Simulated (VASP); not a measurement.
**Ga48HN48 (a cell with a defect): single point with PBEsol**

Ga48HN48 (a cell with a defect):

```xyz
97
Lattice="9.5482 0.0000 0.0000 0.0000 11.0254 0.0000 0.0000 0.0000 10.3712" Properties=species:S:1:pos:R:3 pbc="T T T"
Ga    1.5845    0.9197    2.5797
Ga    1.5803    0.9291    7.7689
Ga    0.0033    3.6692    2.5580
Ga    0.0349    3.6537    7.7876
Ga    4.7593    0.9148    2.5866
Ga    4.7416    0.8959    7.7725
Ga    3.1734    3.6740    2.5826
Ga    3.1619    3.6784    7.7682
Ga    1.5912    6.4352    2.5866
Ga    1.6018    6.4481    7.7787
Ga    9.5444    9.1973    2.5885
Ga    0.0081    9.2191    7.7753
Ga    7.9488    0.9159    2.5840
Ga    7.9389    0.9049    7.7764
Ga    6.3480    3.6683    2.5700
Ga    6.2672    3.5632    7.8444
Ga    4.7685    6.4346    2.5917
Ga    4.7698    6.4378    7.7869
Ga    3.1755    9.1896    2.5850
Ga    3.1730    9.1892    7.7735
Ga    7.9538    6.4450    2.5725
Ga    8.0141    6.5722    7.8556
Ga    6.3579    9.1943    2.5882
Ga    6.3533    9.1967    7.7721
Ga    9.5430    1.8240    5.1636
Ga    9.5303    1.8335   10.3592
Ga    3.1752    1.8352    5.1729
Ga    3.1693    1.8413   10.3636
Ga    1.5977    4.6005    5.1632
Ga    1.5822    4.6065   10.3612
Ga    0.0046    7.3558    5.1694
Ga    0.0145    7.3694    0.0169
Ga    6.3563    1.8281    5.1685
Ga    6.3495    1.8163    0.0122
Ga    4.7695    4.5899    5.1691
Ga    4.7486    4.6022    0.0050
Ga    3.1850    7.3527    5.1770
Ga    3.1791    7.3585   10.3707
Ga    1.5899   10.1068    5.1725
Ga    1.5856   10.1155   10.3654
Ga    7.9876    4.5706    5.0379
Ga    7.9359    4.6019    0.0028
Ga    6.3681    7.3556    5.1713
Ga    6.3478    7.3647    0.0096
Ga    4.7666   10.1036    5.1741
Ga    4.7624   10.1071   10.3670
Ga    7.9534   10.1046    5.1767
Ga    7.9487   10.1051   10.3678
N     9.5387    1.8364    1.9350
N     9.5137    1.8591    7.1219
N     3.1741    1.8406    1.9428
N     3.1680    1.8464    7.1269
N     1.5857    4.5978    1.9370
N     1.5571    4.6087    7.1214
N     0.0022    7.3574    1.9563
N     0.0280    7.3774    7.1270
N     6.3548    1.8307    1.9527
N     6.3443    1.8021    7.1255
N     4.7627    4.5974    1.9497
N     4.7742    4.5893    7.1358
N     3.1801    7.3511    1.9488
N     3.1890    7.3495    7.1311
N     1.5865   10.1102    1.9439
N     1.5902   10.1244    7.1267
N     7.9487    4.5956    1.9508
N     7.8227    4.6615    7.0788
N     6.3580    7.3546    1.9535
N     6.3814    7.3384    7.1379
N     4.7669   10.1064    1.9459
N     4.7628   10.0963    7.1266
N     7.9507   10.1067    1.9463
N     7.9523   10.1033    7.1303
N     1.5848    0.9177    4.5341
N     1.5749    0.9291    9.7171
N     0.0236    3.6584    4.5176
N     9.5180    3.6895    9.7070
N     4.7635    0.9162    4.5385
N     4.7570    0.9194    9.7220
N     3.1806    3.6748    4.5382
N     3.1651    3.6808    9.7166
N     1.5918    6.4325    4.5392
N     1.5860    6.4385    9.7245
N     9.5438    9.1901    4.5399
N     9.5416    9.1944    9.7241
N     7.9491    0.9171    4.5371
N     7.9411    0.9186    9.7226
N     6.3614    3.6675    4.5290
N     6.3461    3.6660    9.7542
N     4.7768    6.4289    4.5469
N     4.7689    6.4339    9.7310
N     3.1769    9.1855    4.5374
N     3.1714    9.1911    9.7232
N     7.9612    6.4313    4.5319
N     7.9580    6.4464    9.7606
N     6.3614    9.1875    4.5416
N     6.3555    9.1904    9.7223
H     6.9656    5.1949    6.7942
```

- Program: VASP 6.6.1
- Task: single point
- Functional: PBEsol
- Potentials or basis: VASP PAW PBE potentials, release 64 (Ga_d, N, H)
- Cutoff: 520 eV
- k mesh: 1 × 1 × 1
- Occupations: fermi-dirac, width 0.05 eV
- Spin: no spin polarisation

```json
{"Largest force": "0.159 eV/Å"}
```

Forces on the atoms (eV/Å):
```
Ga   0.009 -0.024  0.008
Ga   0.011 -0.018  0.009
Ga   0.007 -0.019  0.003
Ga   0.046 -0.075  0.026
Ga   0.007 -0.019  0.005
Ga   0.013 -0.025 -0.001
Ga   0.010 -0.023  0.008
Ga   0.039 -0.016 -0.002
Ga   0.004 -0.019  0.005
Ga   0.018 -0.027 -0.002
Ga   0.008 -0.019  0.007
Ga   0.012 -0.023 -0.004
Ga   0.004 -0.019  0.004
Ga   0.004 -0.025 -0.004
Ga   0.004 -0.022  0.004
Ga  -0.038 -0.043  0.025
Ga   0.001 -0.020  0.005
Ga   0.003 -0.031  0.008
Ga   0.005 -0.021  0.006
Ga   0.010 -0.025  0.002
Ga   0.005 -0.016  0.009
Ga   0.007  0.009  0.004
Ga   0.006 -0.018  0.005
Ga   0.007 -0.003  0.004
Ga  -0.007  0.019 -0.005
Ga  -0.007  0.009  0.012
Ga  -0.012  0.019 -0.001
Ga  -0.015  0.018  0.005
Ga  -0.011  0.008 -0.006
Ga  -0.004  0.015  0.010
Ga  -0.007  0.025 -0.006
Ga  -0.013  0.013  0.013
Ga  -0.021  0.008 -0.004
Ga  -0.007  0.019  0.012
Ga  -0.017  0.013  0.002
Ga  -0.001  0.013  0.004
Ga  -0.010  0.018  0.003
Ga  -0.019  0.018  0.006
Ga  -0.009  0.020 -0.002
Ga  -0.014  0.014  0.005
Ga  -0.019  0.016 -0.027
Ga  -0.005  0.005  0.014
Ga  -0.015  0.019 -0.008
Ga  -0.007  0.007  0.006
Ga  -0.015  0.018  0.000
Ga  -0.015  0.020  0.004
Ga  -0.011  0.019  0.000
Ga  -0.006  0.019  0.006
N   -0.007  0.001 -0.011
N   -0.007  0.016  0.000
N   -0.008 -0.003 -0.007
N   -0.010 -0.008  0.000
N   -0.016 -0.013 -0.012
N   -0.056 -0.012  0.011
N   -0.001 -0.001 -0.012
N   -0.031 -0.008  0.006
N   -0.004 -0.021 -0.008
N    0.000 -0.004  0.007
N   -0.008 -0.004 -0.007
N   -0.041 -0.046  0.032
N   -0.003 -0.008 -0.006
N    0.005 -0.002 -0.003
N   -0.007 -0.004 -0.004
N   -0.031 -0.003 -0.003
N   -0.003 -0.007 -0.005
N   -0.063  0.115 -0.089
N   -0.004 -0.004 -0.010
N    0.011 -0.016 -0.008
N   -0.004 -0.009 -0.004
N   -0.016 -0.002  0.000
N   -0.008 -0.010 -0.005
N   -0.011 -0.007 -0.003
N    0.009  0.009 -0.001
N    0.012  0.013 -0.005
N   -0.009  0.012  0.009
N   -0.006  0.021 -0.019
N    0.016  0.012 -0.001
N    0.015  0.007 -0.004
N    0.024  0.012 -0.002
N    0.005  0.018 -0.001
N    0.006  0.012  0.000
N    0.011  0.013 -0.004
N    0.009  0.007  0.000
N    0.011  0.014  0.001
N    0.015  0.009  0.001
N    0.009  0.008 -0.004
N    0.039  0.013 -0.001
N    0.012  0.003  0.000
N    0.014  0.014  0.001
N    0.021  0.011 -0.007
N    0.013  0.009 -0.001
N    0.013  0.010  0.000
N    0.009 -0.001 -0.005
N    0.006  0.016 -0.008
N    0.016  0.006  0.002
N    0.010  0.012 -0.004
H    0.109 -0.028  0.014
```

Levels at points of the mesh, in eV from the Fermi level:
```
           k point  band 429  band 430  band 431  band 432  band 433  band 434  band 435  band 436
(0.00, 0.00, 0.00)     -1.44     -1.00     -0.96     -0.94      0.91      2.77      3.23      3.25
```

It took 20 min on 1 thread of Intel(R) Xeon(R) Platinum 8488C (Sapphire Rapids) (shared host), peak memory 1 GiB.

Caveat: the k points lie up to 0.66 Å⁻¹ apart; the cell carries a net charge on a neutralising background, which shifts energy and pressure; the cell is charged against a uniform background, so pressure and absolute levels hang on convention; the PAW data sets were made with another functional, which shifts forces and pressure a little.
